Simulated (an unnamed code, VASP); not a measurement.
## WC in VASP and in the unnamed code

The input INCAR:

```
PREC = Accurate ; ENCUT = 1300
EDIFF = 1E-6 ; ISMEAR = 0
SIGMA = 0.15 ; LREAL = False
LASPH = True ; NELM = 120
ALGO = Normal ; ISIF = 2
LWAVE = False ; LCHARG = False
GGA = PS ; NBANDS = 16
GGA_COMPAT = False
```

Contents of KPOINTS:

```
regular mesh
0
Gamma
  20 20 20
```

File POSCAR:

```
WC
1.0
    0.0000000000      2.1573119436      2.2651775408
    2.1573119436      0.0000000000      2.2651775408
    2.1573119436      2.1573119436      0.0000000000
W C
1 1
Direct
    0.0000000000      0.0000000000      0.0000000000
    0.5000000000      0.5000000000      0.5000000000
```

Input for the unnamed code:

```yaml
crystal:
  lattice:
    - [0.0, 2.1573119436, 2.2651775408]
    - [2.1573119436, 0.0, 2.2651775408]
    - [2.1573119436, 2.1573119436, 0.0]
  atoms:
    - { symbol: W, position: [0.0, 0.0, 0.0] }
    - { symbol: C, position: [0.5, 0.5, 0.5] }
basis:
  ecutwfc: 420
kpoints:
  mp_grid: { grid: [20, 20, 20] }
hamiltonian:
  xc: pbesol
scf:
  occupations: { method: gaussian, width: 0.15 }
output:
  forces: true
  stress: true
  eigenvalues: true
```

Alike in both runs: task single point; functional PBEsol; k mesh 20 × 20 × 20; occupations gaussian, width 0.15 eV; no spin polarisation.

```csv
,VASP,unnamed code
version,VASP 6.6.1,unnamed code
potentials or method,"VASP PAW PBE potentials, release 64 (W_sv, C_h)","scalar-relativistic, plane waves, PAW"
plane-wave cutoff (eV),1300,420
valence electrons in the cell,18,18
```

```tsv
	VASP	unnamed code	unnamed code less VASP
gap on the k mesh at the Fermi level (eV)	none	none	-
pressure (GPa)	-7.3	-8.2	-0.90
traceless stress, the component that is largest in VASP (GPa)	-15.68	-15.59	+0.088
```

VASP's potentials were made for PBE, not for PBEsol. A gap of «none» marks a metal or a gap that the smearing closes.

Spin-orbit coupling is off throughout.

Cost of the runs:

- unnamed code: 15 s of wall time on 1 thread of an Arm Neoverse V1, started by `dft run input.yaml --threads 1 --pin off --max-ram 2560MiB --backend cpu --events-out ev --progress --plain --runs-dir out`.

Each run was timed once on a host shared with other jobs, which can slow it. A run may also have computed things that aren't shown. The unnamed code was a development build.
